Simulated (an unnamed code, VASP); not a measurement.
**Two plane-wave programs on Ni**

```
Ni
1.0
     2.47982    0.00000    0.00000
    -1.23991    2.14759    0.00000
     0.00000    0.00000    4.06708
Ni
2
Cartesian
  0.0000 1.4317 1.0168
  1.2399 0.7159 3.0503
```

Alike in both runs: task single point; functional PBEsol; k mesh 17 × 17 × 9; occupations fermi-dirac, width 0.05 eV; collinear spin.

```csv
,VASP,unnamed code
version,VASP 6.6.1,unnamed code
potentials or method,"VASP PAW PBE potentials, release 64 (Ni)","plane waves (420 eV) with PAW, scalar-relativistic"
plane-wave cutoff (eV),520,420
valence electrons in the cell,20,36
```

```csv
,VASP,unnamed code,unnamed code less VASP
pressure (GPa),-8.1,-8.0,+0.01
"traceless stress, the component that is largest in VASP (GPa)",0.00,0.05,+0.055
net moment per atom (μB),0.65,0.66,+0.010
size of the moment on the site where the two differ most (μB),0.65,0.69,+0.037
```

VASP's potentials were made for PBE, not for PBEsol, and the unnamed code warns of the same on its side. Site moments also hang on the region over which each program counts them. VASP's potentials hold 20 valence electrons a cell and the unnamed code's 36, so a difference there can come from the potentials and not from the codes.
